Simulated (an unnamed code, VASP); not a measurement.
**Ca8CO: VASP beside the unnamed code**

File INCAR:

```
SYSTEM = Ca8CO
  ALGO = Normal
  DIPOL = 0.5 0.5 0.299
  EDIFF = 1E-7
  ENCUT = 520
  GGA = PE
  IDIPOL = 3
  ISIF = 2
  ISMEAR = 0
  LASPH = .TRUE.
  LCHARG = .TRUE.
  LDIPOL = .TRUE.
  LELF = .TRUE.
  LREAL = .FALSE.
  LVACPOTAV = .TRUE.
  LVHAR = .TRUE.
  LWAVE = .FALSE.
  NBANDS = 56
  NELM = 60
  PREC = Accurate
  SIGMA = 0.1
```

File KPOINTS:

```
k-points
0
G
  4 4 1
  0 0 0
```

Contents of POSCAR:

```
Ca8CO
1.0
    7.8132359319      0.0000000000      0.0000000000
    0.0000000000      7.8132359319      0.0000000000
    0.0000000000      0.0000000000     20.6093934330
Ca C O
8 1 1
Direct
    0.2500000000      0.2500000000      0.1940862555
    0.2500000000      0.7500000000      0.1940862555
    0.7500000000      0.2500000000      0.1940862555
    0.7500000000      0.7500000000      0.1940862555
    0.0000000000      0.0000000000      0.3206981057
    0.0000000000      0.5000000000      0.3206981057
    0.5000000000      0.0000000000      0.3206981057
    0.5000000000      0.5000000000      0.3206981057
    0.1662318909      0.7500000000      0.4662627973
    0.3337681091      0.7500000000      0.4662627973
```

Input for the unnamed code:

```yaml
crystal:
  lattice:
    - [7.8132359319, 0.0, 0.0]
    - [0.0, 7.8132359319, 0.0]
    - [0.0, 0.0, 20.609393433]
  atoms:
    - { symbol: Ca, position: [0.25, 0.25, 0.1940862555] }
    - { symbol: Ca, position: [0.25, 0.75, 0.1940862555] }
    - { symbol: Ca, position: [0.75, 0.25, 0.1940862555] }
    - { symbol: Ca, position: [0.75, 0.75, 0.1940862555] }
    - { symbol: Ca, position: [0.0, 0.0, 0.3206981057] }
    - { symbol: Ca, position: [0.0, 0.5, 0.3206981057] }
    - { symbol: Ca, position: [0.5, 0.0, 0.3206981057] }
    - { symbol: Ca, position: [0.5, 0.5, 0.3206981057] }
    - { symbol: C, position: [0.1662318909, 0.75, 0.4662627973] }
    - { symbol: O, position: [0.3337681091, 0.75, 0.4662627973] }
basis:
  ecutwfc: 420
kpoints:
  mp_grid: { grid: [4, 4, 1] }
hamiltonian:
  xc: pbe
scf:
  occupations: { method: gaussian, width: 0.1 }
output:
  forces: true
  eigenvalues: true
efield:
  axis: 3
  dipole_correction: true
  ramp_width: 0.04
```

Alike in both runs: task single point; functional PBE; k mesh 4 × 4 × 1; occupations gaussian, width 0.1 eV; no spin polarisation.

|  | VASP | unnamed code |
| --- | --- | --- |
| version | VASP 6.6.1 | unnamed code |
| potentials or method | VASP PAW PBE potentials, release 64 (Ca_sv, C, O) | scalar-relativistic, plane waves, PAW |
| plane-wave cutoff (eV) | 520 | 420 |
| valence electrons in the cell | 90 | 90 |

```tsv
	VASP	unnamed code	unnamed code less VASP
gap on the k mesh at the Fermi level (eV)	none	none	-
rms of the force components (eV/Å)	2.120	2.207	+0.0877
work function, face that differs most (eV)	3.42	3.41	-0.003
```

Atom by atom the forces differ by 0.088 eV/Å (rms over components). A gap of «none» marks a metal or a gap that the smearing closes.

Run times:

- unnamed code: 31 s of wall time on 4 threads of an Intel Xeon Platinum 8375C (Ice Lake), started by `dft run input.yaml --threads 4 --pin off --max-ram 12288MiB --backend cpu --events-out ev --progress --plain --runs-dir out`.

Each time is that of a single run on a host shared with other jobs, which can slow it. A time includes anything else that the run computed. The unnamed code was a development build.
